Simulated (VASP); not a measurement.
# CuTe (P-6m2) in VASP: further runs

Runs on CuTe. Level: LDA+U. Tasks: single point.

Program: VASP 6.6.1. These are calculated values, not measurements. Logs are shortened: lines on timing, memory, paths and dates and some standing lists are left out, and cuts for length are marked.

## (1) The cell of the first run

The structure is hexagonal, space group P-6m2 (No. 187). The conventional cell has a = 3.862 Å, b = 3.862 Å, c = 3.769 Å, α = 90.00°, β = 90.00°, γ = 120.00°. Within 3.9 Å of Cu (site symmetry -6m2) lie 6 Te at 2.92 Å and 8 Cu at 3.77 to 3.86 Å. Within 3.9 Å of Te (site symmetry -6m2) lie 6 Cu at 2.92 Å and 8 Te at 3.77 to 3.86 Å.

## (2) Single point, LDA+U, collinear spin

The input, INCAR:

```
SYSTEM = CuTe
  PREC = Accurate
  ENCUT = 600
  EDIFF = 1E-6
  ISMEAR = 0
  SIGMA = 0.05
  LREAL = .False.
  LASPH = .True.
  NELM = 200
  ALGO = Normal
  ISIF = 2
  LWAVE = .False.
  LCHARG = .True.
  ISPIN = 2
  MAGMOM = 1 0
  LORBIT = 11
  LMAXMIX = 4
  LDAU = .True.
  LDAUTYPE = 2
  LDAUL = 2 -1
  LDAUU = 4 0
  LDAUJ = 0 0
  LDAUPRINT = 1
  LELF = .True.
  LVHAR = .True.
  NBANDS = 20
  GGA_COMPAT = .False.
```

The input, KPOINTS:

```
Automatic mesh
0
Gamma
  6 6 5
  0 0 0
```

The input, POSCAR:

```
CuTe
1.0
    3.8616632900      0.0000000000      0.0000000000
   -1.9308316500      3.3442985100      0.0000000000
    0.0000000000      0.0000000000      3.7687920500
Cu Te
1 1
Direct
    0.0000000000      0.0000000000      0.0000000000
    0.6666666667      0.3333333333      0.5000000000
```

Potentials or basis: VASP PAW LDA potentials, release 64 (Cu, Te).

The run is started by

```console
> cat potpaw_LDA.64/Cu/POTCAR potpaw_LDA.64/Te/POTCAR > POTCAR
> mpirun -np 1 vasp_std > vasp.out
```

OUTCAR:

```text
SYSTEM = CuTe
   PREC = Accurate
   ENCUT = 600
   EDIFF = 1E-6
   ISMEAR = 0
   LREAL = .False.
   LASPH = .True.
   NELM = 200
   ISIF = 2
   ISPIN = 2
   LORBIT = 11

 ion  position               nearest neighbor table
   1  0.000  0.000  0.000-   2 2.92   2 2.92   2 2.92   2 2.92   2 2.92   2 2.92
   2  0.667  0.333  0.500-   1 2.92   1 2.92   1 2.92   1 2.92   1 2.92   1 2.92

  LATTYP: Found a hexagonal cell.
 ALAT       =     3.8616632900
 C/A-ratio  =     0.9759504563

  Lattice vectors:

 A1 = (   3.8616632900,   0.0000000000,   0.0000000000)
 A2 = (  -1.9308316500,   3.3442985100,   0.0000000000)
 A3 = (   0.0000000000,   0.0000000000,   3.7687920500)

Analysis of symmetry for initial positions (statically):
=====================================================================
 Subroutine PRICEL returns:
 Original cell was already a primitive cell.

 Routine SETGRP: Setting up the symmetry group for a
 hexagonal supercell.

 Subroutine GETGRP returns: Found 12 space group operations
 (whereof 12 operations were pure point group operations)
 out of a pool of 24 trial point group operations.

The static configuration has the point symmetry D_3h.

Analysis of symmetry for dynamics (positions and initial velocities):
=====================================================================
 Subroutine PRICEL returns:
 Original cell was already a primitive cell.

 Routine SETGRP: Setting up the symmetry group for a
 hexagonal supercell.

 Subroutine GETGRP returns: Found 12 space group operations
 (whereof 12 operations were pure point group operations)
 out of a pool of 24 trial point group operations.

The dynamic configuration has the point symmetry D_3h.

Analysis of structural, dynamic, and magnetic symmetry:
=====================================================================
 Subroutine PRICEL returns:
 Original cell was already a primitive cell.

 Routine SETGRP: Setting up the symmetry group for a
 hexagonal supercell.

 Subroutine GETGRP returns: Found 12 space group operations
 (whereof 12 operations were pure point group operations)
 out of a pool of 24 trial point group operations.

The overall configuration has the point symmetry D_3h.

 Subroutine INISYM returns: Found 12 space group operations
 (whereof 12 operations are pure point group operations),
 and found     1 'primitive' translations

----------------------------------------------------------------------------------------

                                     Primitive cell

  volume of cell :      48.6723

  direct lattice vectors                    reciprocal lattice vectors
     3.861663290  0.000000000  0.000000000     0.258955772  0.149508185  0.000000000
    -1.930831650  3.344298510  0.000000000     0.000000000  0.299016370  0.000000000
     0.000000000  0.000000000  3.768792050     0.000000000  0.000000000  0.265337006

  length of vectors
     3.861663290  3.861663292  3.768792050     0.299016370  0.299016370  0.265337006

  position of ions in fractional coordinates (direct lattice)
     0.000000000  0.000000000  0.000000000
     0.666666667  0.333333333  0.500000000

  ion indices of the primitive-cell ions
   primitive index   ion index
                 1           1
                 2           2

----------------------------------------------------------------------------------------

 KPOINTS: Automatic mesh

Automatic generation of k-mesh.
 Grid dimensions read from file:
 generate k-points for:    6    6    5

 Generating k-lattice:

  Cartesian coordinates                     Fractional coordinates (reciprocal lattice)
     0.043159295  0.024918031  0.000000000     0.166666667  0.000000000  0.000000000
     0.000000000  0.049836062  0.000000000     0.000000000  0.166666667  0.000000000
     0.000000000  0.000000000  0.053067401     0.000000000  0.000000000  0.200000000

  Length of vectors
     0.049836062  0.049836062  0.053067401

  Shift w.r.t. Gamma in fractional coordinates (k-lattice)
     0.000000000  0.000000000  0.000000000

 Subroutine IBZKPT returns following result:
 ===========================================

 Found     21 irreducible k-points:

 Following reciprocal coordinates:
            Coordinates               Weight
  0.000000  0.000000  0.000000      1.000000
  0.166667 -0.000000  0.000000      6.000000
  0.333333 -0.000000  0.000000      6.000000
  0.500000  0.000000  0.000000      3.000000
  0.166667  0.166667  0.000000      6.000000
  0.333333  0.166667  0.000000     12.000000
[... 13 lines left out ...]
  0.333333  0.166667  0.400000     24.000000
  0.333333  0.333333  0.400000      4.000000
   k-points           NKPTS =     21   k-points in BZ     NKDIM =     21   number of bands    NBANDS=     20
   number of dos      NEDOS =    301   number of ions     NIONS =      2
   total plane-waves  NPLWV =  30720
   dimension x,y,z NGX =    32 NGY =   32 NGZ =   30
   dimension x,y,z NGXF=    64 NGYF=   64 NGZF=   60
   ions per type =               1   1
   NGX,Y,Z   is equivalent  to a cutoff of  13.78, 13.78, 13.23 a.u.
   NGXF,Y,Z  is equivalent  to a cutoff of  27.55, 27.55, 26.47 a.u.
 SYSTEM =  CuTe
   PREC   = accura    normal or accurate (medium, high low for compatibility)
   ISTART =      0    job   : 0-new  1-cont  2-samecut
   ICHARG =      2    charge: 1-file 2-atom 10-const
   ISPIN  =      2    spin polarized calculation?
   LNONCOLLINEAR =      F non collinear calculations
   LSORBIT =      F    spin-orbit coupling
   LASPH  =      T    aspherical Exc in radial PAW
   ENCUT  =  600.0 eV  44.10 Ry    6.64 a.u.   7.71  7.71  7.53*2*pi/ulx,y,z
   NELM   =    200;   NELMIN=  2; NELMDL= -5     # of ELM steps
   EDIFF  = 0.1E-05   stopping-criterion for ELM
   LREAL  =      F    real-space projection
   EDIFFG = 0.1E-04   stopping-criterion for IOM
   NSW    =      0    number of steps for IOM
   IBRION =     -1    ionic relax: 0-MD 1-quasi-New 2-CG
   NFREE  =      0    steps in history (QN), initial steepest desc. (CG)
   ISIF   =      2    stress and relaxation
   ISYM   =      2    0-nonsym 1-usesym 2-fastsym
   POTIM  = 0.5000    time-step for ionic-motion
   TEBEG  =    0.0;   TEEND  =   0.0 temperature during run
   PSTRESS=    0.0 pullay stress
   NELECT =      17.0000    total number of electrons
   NUPDOWN=      -1.0000    fix difference up-down
   EMIN   =  10.00;   EMAX   =-10.00  energy-range for DOS
   EFERMI =   0.00;   METHOD = LEGACY
   ISMEAR =     0;   SIGMA  =   0.05  broadening in eV -4-tet -1-fermi 0-gaus
   EFERMI_NEDOS =   21; number of points for ismear=-14 and -15
   IALGO  =     38    algorithm
   IMIX   =      4    mixing-type and parameters
     AMIX     =   0.40;   BMIX     =  1.00
     AMIX_MAG =   1.60;   BMIX_MAG =  1.00
  volume/ion in A,a.u.               =      24.34       164.23
  Fermi-wavevector in a.u.,A,eV,Ry     =   1.152915  2.178693 18.085039  1.329213
  Thomas-Fermi vector in A             =   2.289563
   LORBIT       =     11    0 simple, 1 ext, 2 COOP (PROOUT), +10 PAW based schemes
 LDA+U is selected, type is set to LDAUTYPE =  2
   angular momentum for each species LDAUL =     2   -1
   U (eV)           for each species LDAUU =   4.0  0.0
   J (eV)           for each species LDAUJ =   0.0  0.0
   GGA     = CA    functional components
   LHFCALC =     F    Hartree Fock is set to
   AEXX    =    0.0000 exact exchange contribution
   IVDW    =     0    specifies the selected vdW correction
   LEPSILON=     F    determine dielectric tensor
   LRPA    =     F    only Hartree local field effects (RPA)
 spin polarized calculation
 Gauss-broadening in eV      SIGMA  =   0.05
  energy-cutoff  :      600.00
  volume of cell :       48.67
 maximum number of plane-waves:      1641
 NGX is ok and might be reduce to    32

 number of electron      17.0000005 magnetization       0.0017361

atom =   1  type =  1  l = 2

 onsite density matrix

spin component  1

  0.9465  0.0000  0.0000 -0.0000 -0.0000
  0.0000  0.9320  0.0000 -0.0000 -0.0000
  0.0000  0.0000  0.9504 -0.0000 -0.0000
 -0.0000 -0.0000 -0.0000  0.9320  0.0000
 -0.0000 -0.0000 -0.0000  0.0000  0.9465

spin component  2

  0.9466  0.0000  0.0000 -0.0000 -0.0000
  0.0000  0.9319  0.0000 -0.0000 -0.0000
  0.0000  0.0000  0.9504 -0.0000 -0.0000
 -0.0000 -0.0000 -0.0000  0.9319  0.0000
 -0.0000 -0.0000 -0.0000  0.0000  0.9466

 occupancies and eigenvectors

  o =  0.9319  v =  0.0000  0.0000  0.0000  0.0000  0.0000  0.0000  0.7072  0.0000  0.7070  0.0000      0.0000  0.0000  0.0000  0.0000  0.0000  0.0000  0.0000  0.0000  0.0000  0.0000
  o =  0.9319  v =  0.0000  0.0000  0.0000  0.0000  0.0000 -0.0000  0.7070  0.0000 -0.7072  0.0000      0.0000  0.0000  0.0000  0.0000  0.0000  0.0000  0.0000  0.0000  0.0000  0.0000
  o =  0.9320  v =  0.0000  0.7072  0.0000  0.7070  0.0000  0.0000  0.0000  0.0000  0.0000  0.0000      0.0000  0.0000  0.0000  0.0000  0.0000  0.0000  0.0000  0.0000  0.0000  0.0000
  o =  0.9320  v = -0.0000  0.7070  0.0000 -0.7072  0.0000  0.0000  0.0000  0.0000  0.0000  0.0000      0.0000  0.0000  0.0000  0.0000  0.0000  0.0000  0.0000  0.0000  0.0000  0.0000
  o =  0.9465  v = -0.9997  0.0000  0.0000 -0.0000 -0.0258  0.0000  0.0000  0.0000  0.0000  0.0000      0.0000  0.0000  0.0000  0.0000  0.0000  0.0000  0.0000  0.0000  0.0000  0.0000
  o =  0.9465  v =  0.0258  0.0000 -0.0000 -0.0000 -0.9997  0.0000  0.0000  0.0000  0.0000  0.0000      0.0000  0.0000  0.0000  0.0000  0.0000  0.0000  0.0000  0.0000  0.0000  0.0000
  o =  0.9466  v =  0.0000  0.0000  0.0000  0.0000  0.0000 -0.9994  0.0000  0.0000 -0.0000 -0.0357      0.0000  0.0000  0.0000  0.0000  0.0000  0.0000  0.0000  0.0000  0.0000  0.0000
  o =  0.9466  v =  0.0000  0.0000  0.0000  0.0000  0.0000  0.0357  0.0000 -0.0000 -0.0000 -0.9994      0.0000  0.0000  0.0000  0.0000  0.0000  0.0000  0.0000  0.0000  0.0000  0.0000
  o =  0.9504  v = -0.0000  0.0000 -1.0000  0.0000  0.0000  0.0000  0.0000  0.0000  0.0000  0.0000      0.0000  0.0000  0.0000  0.0000  0.0000  0.0000  0.0000  0.0000  0.0000  0.0000
  o =  0.9504  v =  0.0000  0.0000  0.0000  0.0000  0.0000 -0.0000  0.0000 -1.0000  0.0000  0.0000      0.0000  0.0000  0.0000  0.0000  0.0000  0.0000  0.0000  0.0000  0.0000  0.0000

 number of electron      17.0000005 magnetization      -0.0002602

 Free energy of the ion-electron system (eV)
  ---------------------------------------------------
  ext. energy  EPLUGINS =         0.00000000
  ---------------------------------------------------
  free energy    TOTEN  =        -6.45381274 eV

  energy without entropy =       -6.45182047  energy(sigma->0) =       -6.45281660

 E-fermi :   5.3762     XC(G=0): -10.1133

 val. band max:        5.3313198591   @ k =   0.1667  -0.0000   0.0000
 cond. band min:       5.3797033624   @ k =   0.1667   0.1667   0.0000
 fundamental gap:      0.0483835033
 Fermi energy:         5.3762224248

 spin component 1

 k-point     1 :       0.0000    0.0000    0.0000
  band No.  band energies     occupation
      1      -6.9117      1.00000
      2       1.9635      1.00000
      3       1.9841      1.00000
      4       1.9841      1.00000
      5       2.3163      1.00000
      6       2.3163      1.00000
[... 12 lines left out ...]
     19      19.1760      0.00000
[... 443 lines left out ...]
      3       1.1782      1.00000
      4       1.7963      1.00000
      5       2.2787      1.00000
      6       2.4944      1.00000
[... 12 lines left out ...]
     19      22.2168      0.00000
     20      22.9408      0.00000
 Fermi energy:         5.3762224248

 spin component 2

 k-point     1 :       0.0000    0.0000    0.0000
  band No.  band energies     occupation
      1      -6.9118      1.00000
      2       1.9633      1.00000
      3       1.9838      1.00000
      4       1.9838      1.00000
      5       2.3167      1.00000
      6       2.3167      1.00000
[... 12 lines left out ...]
     19      19.1759      0.00000
[... 444 lines left out ...]
      4       1.7962      1.00000
      5       2.2785      1.00000
      6       2.4943      1.00000
[... 12 lines left out ...]
     19      22.2167      0.00000
     20      22.9407      0.00000

------------------------ aborting loop because EDIFF is reached ----------------------------------------

  FORCE on cell =-STRESS in cart. coord.  units (eV):
  Direction    XX          YY          ZZ          XY          YZ          ZX
  --------------------------------------------------------------------------------------
  -------------------------------------------------------------------------------------
  Total       -2.5915238     -2.5915238     -4.3129341      0.0000000     -0.0000000      0.0000000
  in kB      -85.3069028    -85.3069028   -141.9717025      0.0000001     -0.0000000      0.0000000
  external PRESSURE =    -104.1951694 kB  Pullay stress =       0.0000000 kB

 VOLUME and BASIS-vectors are now :
 -----------------------------------------------------------------------------
  energy-cutoff  :      600.00
  volume of cell :       48.67
      direct lattice vectors                 reciprocal lattice vectors
     3.861663290  0.000000000  0.000000000     0.258955772  0.149508185  0.000000000
    -1.930831650  3.344298510  0.000000000     0.000000000  0.299016370  0.000000000
     0.000000000  0.000000000  3.768792050     0.000000000  0.000000000  0.265337006

 POSITION                                       TOTAL-FORCE (eV/Angst)
 -----------------------------------------------------------------------------------
      0.00000      0.00000      0.00000        -0.000000      0.000000      0.000000
      1.93083      1.11477      1.88440         0.000000     -0.000000      0.000000
 -----------------------------------------------------------------------------------
    total drift:                               -0.000000      0.000000      0.000000

  FREE ENERGIE OF THE ION-ELECTRON SYSTEM (eV)
  ---------------------------------------------------
  free  energy   TOTEN  =        -6.4538127358 eV

  energy  without entropy=       -6.4518204658  energy(sigma->0) =       -6.45281660

 total charge

# of ion       s       p       d       tot
------------------------------------------
    1        0.296   0.188   9.394   9.878
    2        1.414   1.841   0.032   3.287
--------------------------------------------------
tot          1.710   2.029   9.426  13.165

 magnetization (x)

# of ion       s       p       d       tot
------------------------------------------
    1        0.000  -0.000   0.000   0.000
    2       -0.000  -0.000  -0.000  -0.000
--------------------------------------------------
tot          0.000  -0.000   0.000  -0.000
```

Wall time 34 s (1 thread of Intel Xeon 8481C, shared host); peak memory 0.19 GiB.

What came out:

- Free energy: -6.4538 eV
- Pressure: -10.4 GPa
- Net moment: 0.00 μB per cell
- Valence electrons inside the program's atomic spheres: Cu 9.88; Te 3.29

Stress tensor (GPa, compression positive):
```
 -8.53   0.00   0.00
  0.00  -8.53   0.00
  0.00   0.00 -14.20
```

Levels at points of the mesh, in eV from the Fermi level:
Spin up:
| k point | band 5 | band 6 | band 7 | band 8 | band 9 | band 10 | band 11 | band 12 |
| --- | --- | --- | --- | --- | --- | --- | --- | --- |
| (0.00, 0.00, 0.00) | -3.06 | -3.06 | -1.08 | 0.48 | 0.48 | 1.24 | 5.58 | 6.28 |
| (0.50, 0.00, 0.00) | -3.09 | -3.04 | -2.83 | -1.27 | 0.79 | 2.57 | 5.62 | 6.41 |
Spin down:
```csv
k point,band 5,band 6,band 7,band 8,band 9,band 10,band 11,band 12
"(0.00, 0.00, 0.00)",-3.06,-3.06,-1.08,0.48,0.48,1.24,5.58,6.28
"(0.50, 0.00, 0.00)",-3.09,-3.04,-2.83,-1.27,0.79,2.57,5.62,6.41
```

Eigenvalues of the final occupation matrices:
| site | spin | trace | eigenvalues |
| --- | --- | --- | --- |
| site 1 d | 1 | 4.71 | 0.93 0.93 0.95 0.95 0.95 |
| site 1 d | 2 | 4.71 | 0.93 0.93 0.95 0.95 0.95 |

Caveat: the stress differs along the axes, from -14 to -9 GPa; spin-orbit coupling is left out, which moves the levels of the heavy elements; the U is typed as a test and isn't derived for this compound.

## (3) Single point, LDA+U, collinear spin

The input, INCAR:

```
SYSTEM = CuTe
ALGO = Normal
EDIFF = 1E-6
ENCUT = 600
GGA = CA
GGA_COMPAT = .FALSE.
ISIF = 2
ISMEAR = 0
ISPIN = 2
LASPH = .TRUE.
LCHARG = .FALSE.
LDAU = .TRUE.
LDAUJ = 0 0
LDAUL = 2 -1
LDAUPRINT = 1
LDAUTYPE = 2
LDAUU = 4 0
LMAXMIX = 4
LORBIT = 11
LREAL = .FALSE.
LWAVE = .FALSE.
MAGMOM = 1 0
NBANDS = 20
NELM = 200
PREC = Accurate
SIGMA = 0.05
```

The input, KPOINTS:

```
k-points
0
G
  6 6 5
  0 0 0
```

POSCAR is that of step 2.

Potentials or basis: VASP PAW LDA potentials, release 64 (Cu, Te).

The run is started by

```console
> cat potpaw_LDA.64/Cu/POTCAR potpaw_LDA.64/Te/POTCAR > POTCAR
> mpirun -np 1 vasp_std > vasp.out
```

It used 34 s of CPU time on 1 thread of Intel Xeon 8481C, on a shared host.

Results (log left out):

- Free energy: -6.4538 eV
- Pressure: -10.4 GPa
- Net moment: 0.00 μB per cell
- Valence electrons inside the program's atomic spheres: Cu 9.88; Te 3.29

Stress tensor (GPa, compression positive):
```
 -8.53   0.00   0.00
  0.00  -8.53   0.00
  0.00   0.00 -14.20
```

Levels at points of the mesh, in eV from the Fermi level:
Spin up:
```tsv
k point	band 5	band 6	band 7	band 8	band 9	band 10	band 11	band 12
(0.00, 0.00, 0.00)	-3.06	-3.06	-1.08	0.48	0.48	1.24	5.58	6.28
(0.50, 0.00, 0.00)	-3.09	-3.04	-2.83	-1.27	0.79	2.57	5.62	6.41
```
Spin down:
```tsv
k point	band 6	band 7	band 8	band 9	band 10	band 11
(0.00, 0.00, 0.00)	-3.06	-1.08	0.48	0.48	1.24	5.58
(0.50, 0.00, 0.00)	-3.04	-2.83	-1.27	0.79	2.57	5.62
```

Eigenvalues of the final occupation matrices:
| site | spin | trace | eigenvalues |
| --- | --- | --- | --- |
| site 1 d | 1 | 4.71 | 0.93 0.93 0.95 0.95 0.95 |
| site 1 d | 2 | 4.71 | 0.93 0.93 0.95 0.95 0.95 |

Caveat: the stress differs along the axes, from -14 to -9 GPa; spin-orbit coupling is left out, which moves the levels of the heavy elements; the U is typed as a test and isn't derived for this compound.

## (4) Single point, LDA+U, collinear spin

The input, INCAR:

```
SYSTEM = CuTe
  ALGO = Normal
  EDIFF = 1E-6
  ENCUT = 600
  GGA = CA
  GGA_COMPAT = .False.
  ISIF = 2
  ISMEAR = 0
  ISPIN = 2
  LASPH = .True.
  LCHARG = .False.
  LDAU = .True.
  LDAUJ = 0 0
  LDAUL = 2 -1
  LDAUPRINT = 1
  LDAUTYPE = 2
  LDAUU = 4 0
  LMAXMIX = 4
  LORBIT = 11
  LREAL = .False.
  LWAVE = .False.
  MAGMOM = 0.5 0
  NBANDS = 20
  NELM = 200
  NUPDOWN = 0.5
  PREC = Accurate
  SIGMA = 0.05
```

The input, KPOINTS:

```
k-points
0
Gamma
  6 6 5
  0 0 0
```

POSCAR is that of step 3.

The run is started by

```console
> cat potpaw_LDA.64/Cu/POTCAR potpaw_LDA.64/Te/POTCAR > POTCAR
> mpirun -np 1 vasp_std > vasp.out
```

Run time: 31 s. Hardware: 1 thread of Intel Xeon 8481C, shared host; peak memory 0.19 GiB.

It converged, with:

| Property | Result |
| --- | --- |
| Free energy | -6.3332 eV |
| Pressure | -10.0 GPa |
| Net moment | 0.50 μB per cell |
| Site moments | Cu +0.09; Te +0.22 μB |
| Valence electrons inside the program's atomic spheres | Cu 9.88; Te 3.29 |

Stress tensor (GPa, compression positive):
```
 -8.73   0.00   0.00
  0.00  -8.73   0.00
  0.00   0.00 -12.64
```

Eigenvalues of the final occupation matrices:
```csv
site,spin,trace,eigenvalues
site 1 d,1,4.74,0.95 0.95 0.95 0.95 0.95
site 1 d,2,4.67,0.92 0.92 0.94 0.94 0.95
```

Caveat: the cell stands under tension; spin-orbit coupling is left out, which moves the levels of the heavy elements; the total moment is fixed, so each spin has its own Fermi level and the state may be an excited one; a cell with one magnetic atom can't hold antiferromagnetic order, which such compounds often take; the U is typed as a test and isn't derived for this compound.
